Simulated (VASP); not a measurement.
Sc2TiW9C6N6, 24 atoms in the cell. The typed cell holds 24 atoms: a = 6.192 Å, b = 6.173 Å, c = 7.691 Å, α = 89.57°, β = 90.87°, γ = 120.26°. 

| Item | Value |
| --- | --- |
| Program | VASP 6.6.1 |
| Task | single point |
| Functional | PBE |
| Potentials or basis | VASP PAW PBE potentials, release 64 (C, N, Sc_sv, Ti_sv, W_sv) |
| Cutoff | 520 eV |
| k mesh | 4 × 4 × 3 |
| Occupations | gaussian, width 0.1 eV |
| Spin | no spin polarisation |
| Dipole correction | no |
| Further INCAR settings | LREAL = Auto; ALGO = Normal; EDIFF = 1e-06; NBANDS = 125; ISYM = 0 |

Potentials or basis: VASP PAW PBE potentials, release 64 (C, N, Sc_sv, Ti_sv, W_sv).

Run with:

```console
$ cat potpaw_PBE.64/C/POTCAR potpaw_PBE.64/N/POTCAR potpaw_PBE.64/Sc_sv/POTCAR potpaw_PBE.64/Ti_sv/POTCAR potpaw_PBE.64/W_sv/POTCAR > POTCAR
$ mpirun -np 1 vasp_std > vasp.out
```

Hardware: 1 thread of Intel Xeon 8259CL (shared host).

Task: Estimate the wall time of this run.

Result: Run time: 83 min on 1 thread of Intel Xeon 8259CL, on a shared host, peak memory 0.72 GiB. Counts: scf iterations 19, k points 26.
